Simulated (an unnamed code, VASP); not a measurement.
# SnO2: VASP beside the unnamed code

```
Sn O
1.0
     5.98378    0.00000    0.00000
    -2.99189    5.18211    0.00000
     0.00000    0.00000    6.59371
Sn O
3 6
Direct
  0.00000 0.50000 0.33333
  0.50000 0.50000 0.66667
  0.50000 0.00000 0.00000
  0.60453 0.80227 0.83333
  0.80227 0.60453 0.50000
  0.80227 0.19773 0.16667
  0.39547 0.19773 0.83333
  0.19773 0.39547 0.50000
  0.19773 0.80227 0.16667
```

Alike in both runs: functional PBEsol; k mesh 6 × 6 × 4; occupations gaussian, width 0.1 eV; no spin polarisation.

The unnamed code relaxed the structure, and its values are those at the end. VASP's run is a single point on that final structure, the one shown.

|  | VASP | unnamed code |
| --- | --- | --- |
| version | VASP 6.6.1 | unnamed code |
| potentials or method | VASP PAW PBE potentials, release 64 (Sn_d, O) | scalar-relativistic, plane waves, PAW |
| plane-wave cutoff (eV) | 600 | 420 |
| valence electrons in the cell | 78 | 78 |

```tsv
	VASP	unnamed code	unnamed code less VASP
gap on the k mesh at the Fermi level (eV)	1.94	1.95	+0.016
least direct gap on the mesh (eV)	1.99	2.00	+0.014
pressure (GPa)	-0.1	-0.2	-0.13
rms of the force components (eV/Å)	0.007	0.003	-0.0041
```

VASP's potentials were made for PBE, not for PBEsol.

Run times:

- unnamed code: 78 s of wall time on 2 threads of an Arm Neoverse V1, started by `dft run input.yaml --threads 2 --pin off --max-ram 5120MiB --backend cpu --events-out ev --progress --plain --runs-dir out`.

Each run was timed once on a shared host, so it is rough. The unnamed code's time covers its whole relaxation, of 9 steps. The unnamed code was a development build.
